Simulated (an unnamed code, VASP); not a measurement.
# Two plane-wave programs on SiO2

```
Si O
1.0
    -2.50713    2.50713    3.55819
     2.50713   -2.50713    3.55819
     2.50713    2.50713   -3.55819
Si O
2 4
Direct
  0.00000 0.00000 0.00000
  0.75000 0.25000 0.50000
  0.97317 0.62500 0.84817
  0.37500 0.22317 0.34817
  0.77683 0.12500 0.15183
  0.87500 0.02683 0.65183
```

Alike in both runs: task single point; functional r2SCAN; k mesh 8 × 8 × 8; occupations gaussian, width 0.05 eV; no spin polarisation.

```csv
,VASP,unnamed code
version,VASP 6.6.1,unnamed code
potentials or method,"VASP PAW PBE potentials, release 64 (Si, O)","scalar-relativistic, plane waves, PAW"
plane-wave cutoff (eV),520,500
valence electrons in the cell,32,32
```

```csv
,VASP,unnamed code,unnamed code less VASP
gap on the k mesh at the Fermi level (eV),6.56,6.56,+0.002
least direct gap on the mesh (eV),6.56,6.56,+0.002
pressure (GPa),0.0,-0.2,-0.17
"traceless stress, the component that is largest in VASP (GPa)",1.50,1.49,-0.011
rms of the force components (eV/Å),0.024,0.025,+0.0006
```

VASP's potentials were made for PBE, not for r2SCAN. Atom by atom the forces differ by 0.001 eV/Å (rms over components).

Run times:

- unnamed code: 45 s of wall time on 1 thread of an Intel Xeon at 2.5 GHz (Skylake/Cascade Lake), started by `dft run input.yaml --threads 1 --pin off --max-ram 2560MiB --backend cpu --events-out ev --progress --plain --runs-dir out`.

Each time is that of a single run on a host shared with other jobs, which can slow it. A run may also have computed things that aren't shown. The unnamed code was a development build. These times show the scale of the cost.
